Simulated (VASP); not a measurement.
# Hf (P6_3/mmc) in VASP: further runs

Runs on Hf. Level: PBE. Tasks: relaxation of shape and atoms at fixed volume, relaxation of cell and atoms.

All numbers are computed with VASP 6.6.1; they aren't measurements. Logs are shortened: lines on timing, memory, paths and dates and some standing lists are left out, and cuts for length are marked.

**1. The cell of the first run**

The structure is hexagonal, space group P6_3/mmc (No. 194). Conventional cell: a = 3.172 Å, b = 3.172 Å, c = 5.017 Å, α = 90.00°, β = 90.00°, γ = 120.00°. Hf (site symmetry -6m2) has 12 Hf at 3.11 to 3.17 Å within 4.1 Å.

**2. Relaxation of shape and atoms at fixed volume, PBE (21.86 Å³/atom)**

The input, INCAR:

```
PREC = Accurate ; ENCUT = 600
EDIFF = 1E-7 ; ISMEAR = 0
SIGMA = 0.1 ; LREAL = False
LASPH = True ; NELM = 60
ALGO = Fast ; ISIF = 4
LWAVE = False ; LCHARG = False
GGA = PE ; IBRION = 2
NSW = 50 ; EDIFFG = -0.01
```

The input, KPOINTS:

```
Automatic mesh
0
Gamma
  15 15 8
```

The input, POSCAR:

```
Hf
1.0
    3.1724429772      0.0000000000      0.0000000000
   -1.5862214886      2.7474162103      0.0000000000
    0.0000000000      0.0000000000      5.0165007460
Hf
2
Direct
    0.3333333333      0.6666666667      0.2500000000
    0.6666666667      0.3333333333      0.7500000000
```

Potentials or basis: VASP PAW PBE potentials, release 64 (Hf_pv).

The run is started by

```bash
$ cat potpaw_PBE.64/Hf_pv/POTCAR > POTCAR
$ mpirun -np 1 vasp_std > vasp.out
```

OUTCAR:

```text
PREC = Accurate
   ENCUT = 600
   EDIFF = 1E-7
   ISMEAR = 0
   LREAL = False
   LASPH = True
   NELM = 60
   ISIF = 4
   GGA = PE
   IBRION = 2
   NSW = 50
   EDIFFG = -0.01

 ion  position               nearest neighbor table
   1  0.333  0.667  0.250-   2 3.11   2 3.11   2 3.11   2 3.11   2 3.11   2 3.11
   2  0.667  0.333  0.750-   1 3.11   1 3.11   1 3.11   1 3.11   1 3.11   1 3.11

  LATTYP: Found a hexagonal cell.
 ALAT       =     3.1724429772
 C/A-ratio  =     1.5812737320

  Lattice vectors:

 A1 = (   3.1724429772,   0.0000000000,   0.0000000000)
 A2 = (  -1.5862214886,   2.7474162103,   0.0000000000)
 A3 = (   0.0000000000,   0.0000000000,   5.0165007460)

Analysis of symmetry for initial positions (statically):
=====================================================================
 Subroutine PRICEL returns:
 Original cell was already a primitive cell.

 Routine SETGRP: Setting up the symmetry group for a
 hexagonal supercell.

 Subroutine GETGRP returns: Found 24 space group operations
 (whereof 12 operations were pure point group operations)
 out of a pool of 24 trial point group operations.

The static configuration has the point symmetry D_3d.
 The point group associated with its full space group is D_6h.

Analysis of symmetry for dynamics (positions and initial velocities):
=====================================================================
 Subroutine PRICEL returns:
 Original cell was already a primitive cell.

 Routine SETGRP: Setting up the symmetry group for a
 hexagonal supercell.

 Subroutine GETGRP returns: Found 24 space group operations
 (whereof 12 operations were pure point group operations)
 out of a pool of 24 trial point group operations.

The dynamic configuration has the point symmetry D_3d.
 The point group associated with its full space group is D_6h.

 Subroutine INISYM returns: Found 24 space group operations
 (whereof 12 operations are pure point group operations),
 and found     1 'primitive' translations

----------------------------------------------------------------------------------------

                                     Primitive cell

  volume of cell :      43.7239

  direct lattice vectors                    reciprocal lattice vectors
     3.172442977  0.000000000  0.000000000     0.315214492  0.181989172  0.000000000
    -1.586221489  2.747416210  0.000000000     0.000000000  0.363978343  0.000000000
     0.000000000  0.000000000  5.016500746     0.000000000  0.000000000  0.199342141

  length of vectors
     3.172442977  3.172442977  5.016500746     0.363978343  0.363978343  0.199342141

  position of ions in fractional coordinates (direct lattice)
     0.333333333  0.666666667  0.250000000
     0.666666667  0.333333333  0.750000000

  ion indices of the primitive-cell ions
   primitive index   ion index
                 1           1
                 2           2

----------------------------------------------------------------------------------------

 KPOINTS: Automatic mesh

Automatic generation of k-mesh.
 Grid dimensions read from file:
 generate k-points for:   15   15    8

 Generating k-lattice:

  Cartesian coordinates                     Fractional coordinates (reciprocal lattice)
     0.021014299  0.012132611  0.000000000     0.066666667  0.000000000  0.000000000
     0.000000000  0.024265223  0.000000000     0.000000000  0.066666667  0.000000000
     0.000000000  0.000000000  0.024917768     0.000000000  0.000000000  0.125000000

  Length of vectors
     0.024265223  0.024265223  0.024917768

  Shift w.r.t. Gamma in fractional coordinates (k-lattice)
     0.000000000  0.000000000  0.000000000

 Subroutine IBZKPT returns following result:
 ===========================================

 Found    135 irreducible k-points:

 Following reciprocal coordinates:
            Coordinates               Weight
  0.000000  0.000000  0.000000      1.000000
  0.066667  0.000000  0.000000      6.000000
  0.133333  0.000000  0.000000      6.000000
  0.200000  0.000000  0.000000      6.000000
  0.266667  0.000000  0.000000      6.000000
  0.333333  0.000000  0.000000      6.000000
[... 16 lines left out ...]
  0.333333  0.200000  0.000000     12.000000
  0.400000  0.200000  0.000000      6.000000
 [... further k-points ...]
   k-points           NKPTS =    135   k-points in BZ     NKDIM =    135   number of bands    NBANDS=     14
   number of dos      NEDOS =    301   number of ions     NIONS =      2
   total plane-waves  NPLWV =  31360
   dimension x,y,z NGX =    28 NGY =   28 NGZ =   40
   dimension x,y,z NGXF=    56 NGYF=   56 NGZF=   80
   ions per type =               2
   NGX,Y,Z   is equivalent  to a cutoff of  14.67, 14.67, 13.26 a.u.
   NGXF,Y,Z  is equivalent  to a cutoff of  29.35, 29.35, 26.51 a.u.
 SYSTEM =  unknown system
   PREC   = accura    normal or accurate (medium, high low for compatibility)
   ISTART =      0    job   : 0-new  1-cont  2-samecut
   ICHARG =      2    charge: 1-file 2-atom 10-const
   ISPIN  =      1    spin polarized calculation?
   LNONCOLLINEAR =      F non collinear calculations
   LSORBIT =      F    spin-orbit coupling
   LASPH  =      T    aspherical Exc in radial PAW
   ENCUT  =  600.0 eV  44.10 Ry    6.64 a.u.   6.34  6.34 10.02*2*pi/ulx,y,z
   NELM   =     60;   NELMIN=  2; NELMDL= -5     # of ELM steps
   EDIFF  = 0.1E-06   stopping-criterion for ELM
   LREAL  =      F    real-space projection
   EDIFFG = -.1E-01   stopping-criterion for IOM
   NSW    =     50    number of steps for IOM
   IBRION =      2    ionic relax: 0-MD 1-quasi-New 2-CG
   NFREE  =      1    steps in history (QN), initial steepest desc. (CG)
   ISIF   =      4    stress and relaxation
   ISYM   =      2    0-nonsym 1-usesym 2-fastsym
   POTIM  = 0.5000    time-step for ionic-motion
   TEBEG  =    0.0;   TEEND  =   0.0 temperature during run
   PSTRESS=    0.0 pullay stress
   NELECT =      20.0000    total number of electrons
   NUPDOWN=      -1.0000    fix difference up-down
   EMIN   =  10.00;   EMAX   =-10.00  energy-range for DOS
   EFERMI =   0.00;   METHOD = LEGACY
   ISMEAR =     0;   SIGMA  =   0.10  broadening in eV -4-tet -1-fermi 0-gaus
   EFERMI_NEDOS =   21; number of points for ismear=-14 and -15
   IALGO  =     68    algorithm
   IMIX   =      4    mixing-type and parameters
     AMIX     =   0.40;   BMIX     =  1.00
     AMIX_MAG =   1.60;   BMIX_MAG =  1.00
  volume/ion in A,a.u.               =      21.86       147.53
  Fermi-wavevector in a.u.,A,eV,Ry     =   1.261378  2.383658 21.647868  1.591073
  Thomas-Fermi vector in A             =   2.394840
   LORBIT       =      0    0 simple, 1 ext, 2 COOP (PROOUT), +10 PAW based schemes
   GGA     = PE    functional components
   LHFCALC =     F    Hartree Fock is set to
   AEXX    =    0.0000 exact exchange contribution
   IVDW    =     0    specifies the selected vdW correction
   LEPSILON=     F    determine dielectric tensor
   LRPA    =     F    only Hartree local field effects (RPA)
 conjugate gradient relaxation of ions
 non-spin polarized calculation
 RMM-DIIS sequential band-by-band and
 Gauss-broadening in eV      SIGMA  =   0.10
  energy-cutoff  :      600.00
  volume of cell :       43.72
 maximum number of plane-waves:      1496
 NGX is ok and might be reduce to    28

 number of electron      19.9999999 magnetization

 Free energy of the ion-electron system (eV)
  ---------------------------------------------------
  ext. energy  EPLUGINS =         0.00000000
  ---------------------------------------------------
  free energy    TOTEN  =       -19.84362649 eV

  energy without entropy =      -19.83639483  energy(sigma->0) =      -19.84001066

 E-fermi :   5.0864     XC(G=0): -11.3885

 val. band max:        5.0832986492   @ k =   0.1333   0.0667   0.3750
 cond. band min:       5.1070547103   @ k =   0.0667   0.0000   0.5000
 fundamental gap:      0.0237560612
 Fermi energy:         5.0863869050

 k-point     1 :       0.0000    0.0000    0.0000
  band No.  band energies     occupation
      1     -25.9824      2.00000
      2     -25.1773      2.00000
      3     -25.1773      2.00000
      4     -25.0451      2.00000
      5     -25.0396      2.00000
      6     -25.0396      2.00000
      7      -2.3800      2.00000
      8       1.3010      2.00000
      9       5.8075      0.00000
     10       6.2656      0.00000
     11       6.2656      0.00000
     12       6.5575      0.00000
     13       7.1147      0.00000
     14       7.1148      0.00000

 k-point     2 :       0.0667    0.0000    0.0000
  band No.  band energies     occupation
      1     -25.9700      2.00000
      2     -25.2040      2.00000
      3     -25.1863      2.00000
      4     -25.0679      2.00000
      5     -25.0508      2.00000
      6     -25.0431      2.00000
      7      -2.2414      2.00000
      8       1.4377      2.00000
      9       5.6159      0.00000
     10       5.8874      0.00000
     11       6.3959      0.00000
     12       6.8438      0.00000
     13       6.9711      0.00000
     14       7.2386      0.00000

 k-point     3 :       0.1333    0.0000    0.0000
  band No.  band energies     occupation
      1     -25.9337      2.00000
      2     -25.2795      2.00000
      3     -25.2112      2.00000
      4     -25.1464      2.00000
      5     -25.0681      2.00000
      6     -25.0535      2.00000
      7      -1.8390      2.00000
      8       1.8201      2.00000
      9       5.1195      0.63913
     10       5.3212      0.00090
     11       6.5585      0.00000
     12       6.7826      0.00000
     13       7.2087      0.00000
     14       7.2885      0.00000

 k-point     4 :       0.2000    0.0000    0.0000
  band No.  band energies     occupation
      1     -25.8767      2.00000
      2     -25.3908      2.00000
      3     -25.2583      2.00000
      4     -25.2465      2.00000
      5     -25.0968      2.00000
      6     -25.0699      2.00000
      7      -1.2134      2.00000
      8       2.3404      2.00000
      9       4.4901      2.00000
     10       4.7832      1.99998
     11       6.1189      0.00000
     12       6.8408      0.00000
     13       6.9018      0.00000
     14       7.4121      0.00000

 k-point     5 :       0.2667    0.0000    0.0000
  band No.  band energies     occupation
      1     -25.8043      2.00000
      2     -25.5185      2.00000
      3     -25.3817      2.00000
      4     -25.2856      2.00000
      5     -25.1367      2.00000
      6     -25.0898      2.00000
      7      -0.4337      2.00000
      8       2.7290      2.00000
      9       3.8736      2.00000
     10       4.4586      2.00000
     11       5.8578      0.00000
[... 276 lines left out ...]
 k-point    22 :       0.2667    0.2000    0.0000
  band No.  band energies     occupation
      1     -25.6555      2.00000
      2     -25.6266      2.00000
      3     -25.5810      2.00000
      4     -25.3856      2.00000
      5     -25.2524      2.00000
      6     -25.2359      2.00000
      7       1.5319      2.00000
      8       3.1022      2.00000
      9       3.3549      2.00000
     10       3.7939      2.00000
     11       5.4299      0.00000
     12       6.2229      0.00000
     13       6.2439      0.00000
     14       9.1537      0.00000

 k-point    23 :       0.3333    0.2000    0.0000
  band No.  band energies     occupation
      1     -25.7108      2.00000
      2     -25.5818      2.00000
      3     -25.5569      2.00000
      4     -25.4459      2.00000
      5     -25.3063      2.00000
      6     -25.2646      2.00000
      7       2.2041      2.00000
      8       2.9144      2.00000
      9       3.1457      2.00000
     10       3.8542      2.00000
     11       5.4191      0.00000
     12       5.9124      0.00000
     13       6.7557      0.00000
     14       9.8031      0.00000

 k-point    24 :       0.4000    0.2000    0.0000
  band No.  band energies     occupation
      1     -25.7300      2.00000
      2     -25.5747      2.00000
      3     -25.5230      2.00000
      4     -25.4751      2.00000
      5     -25.3346      2.00000
      6     -25.2744      2.00000
      7       2.4808      2.00000
      8       2.8492      2.00000
      9       3.0629      2.00000
     10       3.8633      2.00000
     11       5.4721      0.00000
     12       5.7480      0.00000
     13       6.9863      0.00000
     14      10.2754      0.00000

 [... further k-points ...]

------------------------ aborting loop because EDIFF is reached ----------------------------------------

  FORCE on cell =-STRESS in cart. coord.  units (eV):
  Direction    XX          YY          ZZ          XY          YZ          ZX
  --------------------------------------------------------------------------------------
  -------------------------------------------------------------------------------------
  Total        0.8241101      0.8241101      0.8084060     -0.0000000     -0.0000000     -0.0000000
  in kB       30.1978944     30.1978944     29.6224490     -0.0000000     -0.0000000     -0.0000000
  external PRESSURE =      30.0060793 kB  Pullay stress =       0.0000000 kB

 VOLUME and BASIS-vectors are now :
 -----------------------------------------------------------------------------
  energy-cutoff  :      600.00
  volume of cell :       43.72
      direct lattice vectors                 reciprocal lattice vectors
     3.172442977  0.000000000  0.000000000     0.315214492  0.181989172  0.000000000
    -1.586221489  2.747416210  0.000000000     0.000000000  0.363978343  0.000000000
     0.000000000  0.000000000  5.016500746     0.000000000  0.000000000  0.199342141

 POSITION                                       TOTAL-FORCE (eV/Angst)
 -----------------------------------------------------------------------------------
     -0.00000      1.83161      1.25413        -0.000000      0.000000      0.000000
      1.58622      0.91581      3.76238         0.000000     -0.000000      0.000000
 -----------------------------------------------------------------------------------
    total drift:                               -0.000000      0.000000     -0.000000

  FREE ENERGIE OF THE ION-ELECTRON SYSTEM (eV)
  ---------------------------------------------------
  free  energy   TOTEN  =       -19.8436264886 eV

  energy  without entropy=      -19.8363948304  energy(sigma->0) =      -19.84001066

 reached required accuracy - stopping structural energy minimisation
```

Wall time 48 s (1 thread of Intel Xeon 6975P-C (Granite Rapids), shared host); peak memory 0.23 GiB.

What came out:

| Item | Value |
| --- | --- |
| Free energy | -19.8436 eV |
| Pressure after relaxing | 3.0 GPa |
| Band gap on the k mesh | zero (bands 10 and 11 overlap by 1.63 eV) |

Final structure:
```
Hf
1.0
     3.17244    0.00000    0.00000
    -1.58622    2.74742    0.00000
     0.00000    0.00000    5.01650
Hf
2
Direct
  0.33333 0.66667 0.25000
  0.66667 0.33333 0.75000
```

Caveat: spin-orbit coupling is left out, which moves the levels of the heavy elements.

[end of part 1 of 2]

The gap in the log of VASP goes by the Fermi energy; the results here count the filled bands.